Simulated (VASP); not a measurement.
The system is Pr2SbSe2.

```xyz
5
Lattice="3.7735 0.0000 0.0000 0.0000 3.7735 0.0000 0.0000 0.0000 12.3867" Properties=species:S:1:pos:R:3 pbc="T T T"
Pr    1.8867    1.8867    9.9155
Pr    1.8867    1.8867    2.4712
Sb    0.0000    0.0000    0.0000
Se    0.0000    0.0000    3.7673
Se    0.0000    0.0000    8.6195
```

The cell was built from a structure type or drawn by symmetry, and may not be a known phase.

Base run:

```yaml
Program: VASP 6.6.1
Functional: PBE
Potentials_or_basis: VASP PAW PBE potentials, release 64 (Pr_3, Sb, Se), 4f in core
Cutoff: 500 eV
k_mesh: 10 × 10 × 4
Occupations: gaussian, width 0.1 eV
Spin: no spin polarisation
```

Its results: band gap on the k mesh zero (an odd number of electrons rules out a gap without spin polarisation); pressure 0.1 GPa; largest force 0.018 eV/Å.

Problem. The run is repeated on the same cell with these changes: k mesh from 10 × 10 × 4 to 12 × 12 × 5; dispersion from none to D3(BJ). What comes out?

Solution. Band gap on the k mesh zero (an odd number of electrons rules out a gap without spin polarisation); pressure -1.4 GPa; largest force 0.052 eV/Å.

Several settings changed at once.

Caveats: spin-orbit coupling is left out, which moves the levels of the heavy elements; the 4f electrons are frozen in the core, so they carry no moment and show no levels; the run has no spin polarisation; this functional lacks dispersion, which binds the layers, so the pressure and a relaxed spacing across them are unreliable (at least some runs).

Wall times with 5 atoms in the input: PBE single point, 2.3 min; PBE+D3(BJ) single point, 3.4 min. They ran on one MPI rank of Intel Xeon 6975P-C (Granite Rapids). Launch command: `mpirun -np 1 vasp_std > vasp.out`. Each time covers all that its run computed. The hosts were shared with other jobs, which can slow a run.
